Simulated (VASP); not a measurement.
AlTlTe2, 8 atoms in the cell. It takes space group I4_1/amd (No. 141, tetragonal). The conventional cell has a = 6.303 Å, b = 6.303 Å, c = 12.001 Å, α = 90.00°, β = 90.00°, γ = 90.00°. Within 4.5 Å of Tl (site symmetry -4m2) lie 6 Te at 3.17 to 3.31 Å and 4 Tl at 4.35 Å and 8 Al at 4.35 to 4.46 Å. Te (site symmetry 2mm) has 3 Al at 2.69 to 3.17 Å and 3 Tl at 3.17 to 3.31 Å within 3.5 Å. Al (site symmetry -4m2) has 6 Te at 2.69 to 3.17 Å within 3.5 Å. 

| Property | Result |
| --- | --- |
| Program | VASP 6.6.1 |
| Task | single point |
| Functional | r2SCAN |
| Potentials or basis | VASP PAW PBE potentials, release 64 (Tl_d, Te, Al) |
| Cutoff | 520 eV |
| k mesh | 6 × 6 × 6 |
| Occupations | fermi-dirac, width 0.02 eV |
| Spin | no spin polarisation |
| Dipole correction | no |
| Further INCAR settings | ALGO = Normal; EDIFF = 1e-06; NBANDS = 38 |

Potentials or basis: VASP PAW PBE potentials, release 64 (Tl_d, Te, Al).

Run with:

```console
$ cat potpaw_PBE.64/Tl_d/POTCAR potpaw_PBE.64/Te/POTCAR potpaw_PBE.64/Al/POTCAR > POTCAR
$ cp INCAR.step1 INCAR
$ mpirun -np 1 vasp_std > vasp.out
$ cp INCAR.step2 INCAR
$ mpirun -np 1 vasp_std > vasp.out
```

Hardware: 1 thread of Intel(R) Xeon(R) 6975P-C (Granite Rapids) (shared host).

Question: How long does it take, and how much memory?

Answer: Wall time 13 min on 1 thread of Intel(R) Xeon(R) 6975P-C (Granite Rapids), with other jobs on the host, peak memory 0.62 GiB. Counts: k points 30.
